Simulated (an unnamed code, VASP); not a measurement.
Al36H2N36O: VASP beside the unnamed code

```
Al N O H
1.0
     9.33600    0.00000    0.00000
     0.00000    9.96400    0.00000
     0.00000    0.00000   21.78850
Al N O H
36 36 1 2
Direct
  0.16667 0.00000 0.11474
  0.00000 0.25000 0.15597
  0.99989 0.00576 0.23926
  0.16843 0.25441 0.27926
  0.16592 0.00514 0.36490
  0.00211 0.26610 0.39244
  0.16667 0.50000 0.11474
  0.00000 0.75000 0.15597
  0.99997 0.50399 0.23942
  0.16636 0.75623 0.27784
  0.16282 0.50108 0.36341
  0.00023 0.76794 0.39141
  0.50000 0.00000 0.11474
  0.33333 0.25000 0.15597
  0.33333 0.00538 0.23915
  0.49821 0.25437 0.27930
  0.50079 0.00511 0.36495
  0.33327 0.24920 0.40622
  0.50000 0.50000 0.11474
  0.33333 0.75000 0.15597
  0.33335 0.50519 0.23872
  0.50030 0.75628 0.27786
  0.50380 0.50112 0.36344
  0.33332 0.77153 0.38964
  0.83333 0.00000 0.11474
  0.66667 0.25000 0.15597
  0.66676 0.00577 0.23927
  0.83335 0.25539 0.27876
  0.83330 0.00266 0.36558
  0.66463 0.26629 0.39241
  0.83333 0.50000 0.11474
  0.66667 0.75000 0.15597
  0.66668 0.50399 0.23943
  0.83334 0.75574 0.27827
  0.83341 0.50108 0.36618
  0.66649 0.76773 0.39142
  0.16667 0.18850 0.11474
  0.00000 0.43850 0.15597
  0.00040 0.19570 0.24035
  0.16822 0.44546 0.27906
  0.16837 0.19520 0.36231
  0.00072 0.44351 0.40145
  0.16667 0.68850 0.11474
  0.00000 0.93850 0.15597
  0.99997 0.69416 0.24029
  0.16657 0.94568 0.27856
  0.16738 0.69172 0.36313
  0.00043 0.94415 0.40052
  0.50000 0.18850 0.11474
  0.33333 0.43850 0.15597
  0.33334 0.19474 0.23962
  0.49843 0.44541 0.27910
  0.49832 0.19521 0.36240
  0.33334 0.44194 0.40140
  0.50000 0.68850 0.11474
  0.33333 0.93850 0.15597
  0.33334 0.69493 0.24023
  0.50009 0.94574 0.27857
  0.49923 0.69171 0.36313
  0.33332 0.94662 0.40012
  0.83333 0.18850 0.11474
  0.66667 0.43850 0.15597
  0.66626 0.19571 0.24037
  0.83334 0.44554 0.27928
  0.83332 0.19357 0.36381
  0.66601 0.44369 0.40146
  0.83333 0.68850 0.11474
  0.66667 0.93850 0.15597
  0.66667 0.69416 0.24031
  0.83333 0.94584 0.27874
  0.83341 0.69223 0.36319
  0.66627 0.94395 0.40050
  0.33262 0.21529 0.48447
  0.33258 0.12023 0.49387
  0.33295 0.46870 0.44694
```

Alike in both runs: task single point; functional PBE; dispersion D3(BJ); k mesh 1 × 1 × 1; occupations gaussian, width 0.03 eV; no spin polarisation.

|  | VASP | unnamed code |
| --- | --- | --- |
| version | VASP 6.6.1 | unnamed code |
| potentials or method | VASP PAW PBE potentials, release 64 (Al, N, O, H) | scalar-relativistic, plane waves, PAW |
| plane-wave cutoff (eV) | 520 | 550 |
| valence electrons in the cell | 296 | 296 |

VASP gave:

| Property | Result |
| --- | --- |
| rms of the force components (eV/Å) | 0.575 |

**Question.** Estimate the unnamed code's values.

**Answer.** rms of the force components (eV/Å): 0.576.

The k mesh is coarse, so the values compare programs but aren't converged.

Run times:

- unnamed code: 3.6 s of wall time on 1 NVIDIA H100 GPU, with 4 threads of an AMD EPYC 7R13 (Zen 3).

Each time is that of a single run on a host shared with other jobs, which can slow it. A time includes anything else that the run computed. The unnamed code was a development build. These times show the scale of the cost.
